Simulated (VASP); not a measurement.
# YN (Fm-3m) in VASP: notebook

The runs below take YN through single point, with revPBE+U, PBEsol+D3(BJ).

All numbers are computed with VASP 6.6.1; they aren't measurements. Logs are shortened: lines on timing, memory, paths and dates and some standing lists are left out, and cuts for length are marked.

**1. The cell of the first run**

Symmetry: Fm-3m, No. 225, cubic system. Conventional cell: a = 4.877 Å, b = 4.877 Å, c = 4.877 Å, α = 90.00°, β = 90.00°, γ = 90.00°. Y (site symmetry m-3m) has 6 N at 2.44 Å within 3.2 Å. N (site symmetry m-3m) has 6 Y at 2.44 Å within 3.2 Å.

**2. Single point, revPBE+U**

The input, INCAR:

```
SYSTEM = YN
PREC = Accurate ; ENCUT = 600
EDIFF = 1E-6 ; ISMEAR = -5
SIGMA = 0.1 ; LREAL = .False.
LASPH = .True. ; NELM = 200
ALGO = Normal ; ISIF = 2
LWAVE = .False. ; LCHARG = .False.
LMAXMIX = 4 ; LDAU = .True.
LDAUTYPE = 2 ; LDAUL = 2 -1
LDAUU = 3.5 0 ; LDAUJ = 0 0
LDAUPRINT = 1 ; GGA = RE
NBANDS = 15 ; GGA_COMPAT = .False.
```

The input, KPOINTS:

```
Automatic mesh
0
Gamma
  9 9 9
  0 0 0
```

The input, POSCAR:

```
YN
1.0
    3.4485597700      0.0000000000      0.0000000000
    1.7242798850      2.9865403673      0.0000000000
    1.7242798850      0.9955134558      2.8157372613
Y N
1 1
Direct
    0.0000000000      0.0000000000      0.0000000000
    0.5000000000      0.5000000000      0.5000000000
```

Potentials or basis: VASP PAW PBE potentials, release 64 (Y_sv, N).

Started as:

```
$ cat potpaw_PBE.64/Y_sv/POTCAR potpaw_PBE.64/N/POTCAR > POTCAR
$ mpirun -np 1 vasp_std > vasp.out
```

OUTCAR:

```text
SYSTEM = YN
   PREC = Accurate
   ENCUT = 600
   EDIFF = 1E-6
   ISMEAR = -5
   LREAL = .False.
   LASPH = .True.
   NELM = 200
   ISIF = 2
   GGA = RE

 ion  position               nearest neighbor table
   1  0.000  0.000  0.000-   2 2.44   2 2.44   2 2.44   2 2.44   2 2.44   2 2.44
   2  0.500  0.500  0.500-   1 2.44   1 2.44   1 2.44   1 2.44   1 2.44   1 2.44

  LATTYP: Found a face centered cubic cell.
 ALAT       =     4.8769999974

  Lattice vectors:

 A1 = (   3.4485597700,   0.0000000000,   0.0000000000)
 A2 = (   1.7242798850,   2.9865403673,   0.0000000000)
 A3 = (   1.7242798850,   0.9955134558,   2.8157372613)

Analysis of symmetry for initial positions (statically):
=====================================================================
 Subroutine PRICEL returns:
 Original cell was already a primitive cell.

 Routine SETGRP: Setting up the symmetry group for a
 face centered cubic supercell.

 Subroutine GETGRP returns: Found 48 space group operations
 (whereof 48 operations were pure point group operations)
 out of a pool of 48 trial point group operations.

The static configuration has the point symmetry O_h .

Analysis of symmetry for dynamics (positions and initial velocities):
=====================================================================
 Subroutine PRICEL returns:
 Original cell was already a primitive cell.

 Routine SETGRP: Setting up the symmetry group for a
 face centered cubic supercell.

 Subroutine GETGRP returns: Found 48 space group operations
 (whereof 48 operations were pure point group operations)
 out of a pool of 48 trial point group operations.

The dynamic configuration has the point symmetry O_h .

 Subroutine INISYM returns: Found 48 space group operations
 (whereof 48 operations are pure point group operations),
 and found     1 'primitive' translations

----------------------------------------------------------------------------------------

                                     Primitive cell

  volume of cell :      29.0000

  direct lattice vectors                    reciprocal lattice vectors
     3.448559770  0.000000000  0.000000000     0.289976125 -0.167417794 -0.118382257
     1.724279885  2.986540367  0.000000000     0.000000000  0.334835588 -0.118382257
     1.724279885  0.995513456  2.815737261     0.000000000  0.000000000  0.355146772

  length of vectors
     3.448559770  3.448559770  3.448559770     0.355146772  0.355146772  0.355146772

  position of ions in fractional coordinates (direct lattice)
     0.000000000  0.000000000  0.000000000
     0.500000000  0.500000000  0.500000000

  ion indices of the primitive-cell ions
   primitive index   ion index
                 1           1
                 2           2

----------------------------------------------------------------------------------------

 KPOINTS: Automatic mesh

Automatic generation of k-mesh.
 Grid dimensions read from file:
 generate k-points for:    9    9    9

 Generating k-lattice:

  Cartesian coordinates                     Fractional coordinates (reciprocal lattice)
     0.032219569 -0.018601977 -0.013153584     0.111111111 -0.000000000 -0.000000000
     0.000000000  0.037203954 -0.013153584     0.000000000  0.111111111  0.000000000
     0.000000000  0.000000000  0.039460752     0.000000000  0.000000000  0.111111111

  Length of vectors
     0.039460752  0.039460752  0.039460752

  Shift w.r.t. Gamma in fractional coordinates (k-lattice)
     0.000000000  0.000000000  0.000000000
[... 49 lines left out ...]
   LSORBIT =      F    spin-orbit coupling
   LASPH  =      T    aspherical Exc in radial PAW
   ENCUT  =  600.0 eV  44.10 Ry    6.64 a.u.   6.89  6.89  6.89*2*pi/ulx,y,z
   NELM   =    200;   NELMIN=  2; NELMDL= -5     # of ELM steps
   EDIFF  = 0.1E-05   stopping-criterion for ELM
   LREAL  =      F    real-space projection
   EDIFFG = 0.1E-04   stopping-criterion for IOM
   NSW    =      0    number of steps for IOM
   IBRION =     -1    ionic relax: 0-MD 1-quasi-New 2-CG
   NFREE  =      0    steps in history (QN), initial steepest desc. (CG)
   ISIF   =      2    stress and relaxation
   ISYM   =      2    0-nonsym 1-usesym 2-fastsym
   POTIM  = 0.5000    time-step for ionic-motion
   TEBEG  =    0.0;   TEEND  =   0.0 temperature during run
   PSTRESS=    0.0 pullay stress
   NELECT =      16.0000    total number of electrons
   NUPDOWN=      -1.0000    fix difference up-down
   EMIN   =  10.00;   EMAX   =-10.00  energy-range for DOS
   EFERMI =   0.00;   METHOD = LEGACY
   ISMEAR =    -5;   SIGMA  =   0.10  broadening in eV -4-tet -1-fermi 0-gaus
   EFERMI_NEDOS =   21; number of points for ismear=-14 and -15
   IALGO  =     38    algorithm
   IMIX   =      4    mixing-type and parameters
     AMIX     =   0.40;   BMIX     =  1.00
     AMIX_MAG =   1.60;   BMIX_MAG =  1.00
  volume/ion in A,a.u.               =      14.50        97.85
  Fermi-wavevector in a.u.,A,eV,Ry     =   1.342710  2.537353 24.529520  1.802869
  Thomas-Fermi vector in A             =   2.470842
   LORBIT       =      0    0 simple, 1 ext, 2 COOP (PROOUT), +10 PAW based schemes
 LDA+U is selected, type is set to LDAUTYPE =  2
   angular momentum for each species LDAUL =     2   -1
   U (eV)           for each species LDAUU =   3.5  0.0
   J (eV)           for each species LDAUJ =   0.0  0.0
   GGA     = RE    functional components
   LHFCALC =     F    Hartree Fock is set to
   AEXX    =    0.0000 exact exchange contribution
   IVDW    =     0    specifies the selected vdW correction
   LEPSILON=     F    determine dielectric tensor
   LRPA    =     F    only Hartree local field effects (RPA)
 non-spin polarized calculation
 Fermi weights with tetrahedron method with Bloechl corrections
  energy-cutoff  :      600.00
  volume of cell :       29.00
 maximum number of plane-waves:       981
   NGX = 13   NGY = 13   NGZ = 13

atom =   1  type =  1  l = 2

 onsite density matrix

spin component  1

  0.0893 -0.0000 -0.0000 -0.0463  0.0000
 -0.0000  0.1221 -0.0000 -0.0000 -0.0463
 -0.0000 -0.0000  0.0566 -0.0000  0.0000
 -0.0463 -0.0000 -0.0000  0.1221  0.0000
  0.0000 -0.0463  0.0000  0.0000  0.0893

spin component  2

  0.0893 -0.0000 -0.0000 -0.0463  0.0000
 -0.0000  0.1221 -0.0000 -0.0000 -0.0463
 -0.0000 -0.0000  0.0566 -0.0000  0.0000
 -0.0463 -0.0000 -0.0000  0.1221  0.0000
  0.0000 -0.0463  0.0000  0.0000  0.0893

 occupancies and eigenvectors

  o =  0.0566  v =  0.0000 -0.2193  0.9251  0.0000 -0.3101  0.0000  0.0000  0.0000  0.0000  0.0000      0.0000  0.0000  0.0000  0.0000  0.0000  0.0000  0.0000  0.0000  0.0000  0.0000
  o =  0.0566  v =  0.0000  0.0000  0.0000  0.0000  0.0000  0.0000 -0.2193  0.9251  0.0000 -0.3101      0.0000  0.0000  0.0000  0.0000  0.0000  0.0000  0.0000  0.0000  0.0000  0.0000
  o =  0.0566  v =  0.0000 -0.5341 -0.3798  0.0000 -0.7553  0.0000  0.0000  0.0000  0.0000  0.0000      0.0000  0.0000  0.0000  0.0000  0.0000  0.0000  0.0000  0.0000  0.0000  0.0000
  o =  0.0566  v =  0.0000  0.0000  0.0000  0.0000  0.0000  0.0000 -0.5341 -0.3798  0.0000 -0.7553      0.0000  0.0000  0.0000  0.0000  0.0000  0.0000  0.0000  0.0000  0.0000  0.0000
  o =  0.0566  v = -0.8165 -0.0000  0.0000 -0.5774 -0.0000  0.0000  0.0000  0.0000  0.0000  0.0000      0.0000  0.0000  0.0000  0.0000  0.0000  0.0000  0.0000  0.0000  0.0000  0.0000
  o =  0.0566  v =  0.0000  0.0000  0.0000  0.0000  0.0000 -0.8165 -0.0000  0.0000 -0.5774 -0.0000      0.0000  0.0000  0.0000  0.0000  0.0000  0.0000  0.0000  0.0000  0.0000  0.0000
  o =  0.1548  v =  0.0000  0.0000  0.0000  0.0000  0.0000  0.5774 -0.0000 -0.0000 -0.8165 -0.0000      0.0000  0.0000  0.0000  0.0000  0.0000  0.0000  0.0000  0.0000  0.0000  0.0000
  o =  0.1548  v =  0.5774 -0.0000 -0.0000 -0.8165 -0.0000  0.0000  0.0000  0.0000  0.0000  0.0000      0.0000  0.0000  0.0000  0.0000  0.0000  0.0000  0.0000  0.0000  0.0000  0.0000
  o =  0.1548  v =  0.0000  0.8165 -0.0000 -0.0000 -0.5774  0.0000  0.0000  0.0000  0.0000  0.0000      0.0000  0.0000  0.0000  0.0000  0.0000  0.0000  0.0000  0.0000  0.0000  0.0000
  o =  0.1548  v =  0.0000  0.0000  0.0000  0.0000  0.0000  0.0000  0.8165 -0.0000 -0.0000 -0.5774      0.0000  0.0000  0.0000  0.0000  0.0000  0.0000  0.0000  0.0000  0.0000  0.0000

 number of electron      16.0000002 magnetization

 Free energy of the ion-electron system (eV)
  ---------------------------------------------------
  ext. energy  EPLUGINS =         0.00000000
  ---------------------------------------------------
  free energy    TOTEN  =       -15.94434247 eV

  energy without entropy =      -15.94434247  energy(sigma->0) =      -15.94434247

 E-fermi :   4.6496     XC(G=0): -11.1716

 val. band max:        4.6172671983   @ k =   0.0000   0.0000   0.0000
 cond. band min:       5.4739529226   @ k =   0.4444   0.4444   0.0000
 fundamental gap:      0.8566857242
 Fermi energy:         4.6495589949

 k-point     1 :       0.0000    0.0000    0.0000
  band No.  band energies     occupation
      1     -36.8012      2.00000
      2     -16.4146      2.00000
      3     -16.4146      2.00000
      4     -16.4146      2.00000
      5      -8.4065      2.00000
      6       4.6173      2.00000
      7       4.6173      2.00000
      8       4.6173      2.00000
      9       8.5612      0.00000
     10       8.5612      0.00000
     11       8.5612      0.00000
     12       8.6291      0.00000
     13      10.3890      0.00000
     14      10.3890      0.00000
[... 401 lines left out ...]
      2     -17.2379      2.00000
      3     -16.7272      2.00000
      4     -16.7272      2.00000
      5      -7.7781      2.00000
      6       2.8532      2.00000
      7       4.1843      2.00000
      8       4.1843      2.00000
      9       5.4740      0.00000
     10      12.1010      0.00000
     11      12.1389      0.00000
     12      13.4756      0.00000
     13      13.4756      0.00000
     14      14.8734      0.00000
     15      16.3925      0.00000

 [... further k-points ...]

------------------------ aborting loop because EDIFF is reached ----------------------------------------

  FORCE on cell =-STRESS in cart. coord.  units (eV):
  Direction    XX          YY          ZZ          XY          YZ          ZX
  --------------------------------------------------------------------------------------
  -------------------------------------------------------------------------------------
  Total        2.9497803      2.9497803      2.9497803     -0.0000000      0.0000000      0.0000000
  in kB      162.9678678    162.9678678    162.9678678     -0.0000000      0.0000000      0.0000000
  external PRESSURE =     162.9678678 kB  Pullay stress =       0.0000000 kB

 VOLUME and BASIS-vectors are now :
 -----------------------------------------------------------------------------
  energy-cutoff  :      600.00
  volume of cell :       29.00
      direct lattice vectors                 reciprocal lattice vectors
     3.448559770  0.000000000  0.000000000     0.289976125 -0.167417794 -0.118382257
     1.724279885  2.986540367  0.000000000     0.000000000  0.334835588 -0.118382257
     1.724279885  0.995513456  2.815737261     0.000000000  0.000000000  0.355146772

 POSITION                                       TOTAL-FORCE (eV/Angst)
 -----------------------------------------------------------------------------------
      0.00000      0.00000      0.00000        -0.000000     -0.000000      0.000000
      3.44856      1.99103      1.40787         0.000000      0.000000      0.000000
 -----------------------------------------------------------------------------------
    total drift:                                0.000000      0.000000      0.000000

  FREE ENERGIE OF THE ION-ELECTRON SYSTEM (eV)
  ---------------------------------------------------
  free  energy   TOTEN  =       -15.9443424691 eV

  energy  without entropy=      -15.9443424691  energy(sigma->0) =      -15.94434247
```

It took 50 s on 1 thread of Intel Xeon 8259CL, shared host; peak memory 0.18 GiB.

What came out:

| Property | Result |
| --- | --- |
| Free energy | -15.9443 eV |
| Pressure | 16.3 GPa |
| Band gap on the k mesh | 0.86 eV (least direct gap 1.29 eV) |

Eigenvalues of the final occupation matrices:
| site | spin | trace | eigenvalues |
| --- | --- | --- | --- |
| site 1 d | 1 | 0.48 | 0.06 0.06 0.06 0.15 0.15 |
| site 1 d | 2 | 0.48 | 0.06 0.06 0.06 0.15 0.15 |

Caveat: the cell stands under pressure; the PAW data sets were made with another functional, which shifts forces and pressure a little; an odd mesh through Γ misses points on the zone boundary, where band edges can lie.

**3. Single point, PBEsol+D3(BJ), non-collinear spin, zero start, spin-orbit coupling**

The input, INCAR:

```
PREC = Accurate
ENCUT = 600
EDIFF = 1E-6
ISMEAR = 0
SIGMA = 0.01
LREAL = False
LASPH = True
NELM = 200
ALGO = Normal
ISIF = 2
LWAVE = False
LCHARG = False
LNONCOLLINEAR = True
MAGMOM = 0 0 0 0 0 0
LORBIT = 11
LSORBIT = True
GGA_COMPAT = False
LORBMOM = True
LMAXMIX = 4
GGA = PS
IVDW = 12
NBANDS = 28
```

The input, KPOINTS:

```
regular mesh
0
Gamma
  9 9 9
```

POSCAR is that of step 2.

Potentials or basis: VASP PAW PBE potentials, release 64 (Y_sv, N).

Started as:

```
$ cat potpaw_PBE.64/Y_sv/POTCAR potpaw_PBE.64/N/POTCAR > POTCAR
$ mpirun -np 1 vasp_ncl > vasp.out
```

It took 3.4 min on 1 thread of Intel Xeon 8259CL, shared host; peak memory 0.3 GiB.

The run converged. Its results:

- Free energy: -19.8329 eV
- Pressure: -6.1 GPa
- Net moment: 0.00 μB per cell
- Valence electrons inside the program's atomic spheres: Y 9.94; N 3.63
- Dispersion energy per atom: -0.328 eV

Moments on the atoms (μB; x, y, z):
```
Y   0.00 0.00 0.00
N   0.00 0.00 0.00
```

Caveat: the cell stands under tension; the PAW data sets were made with another functional, which shifts forces and pressure a little.
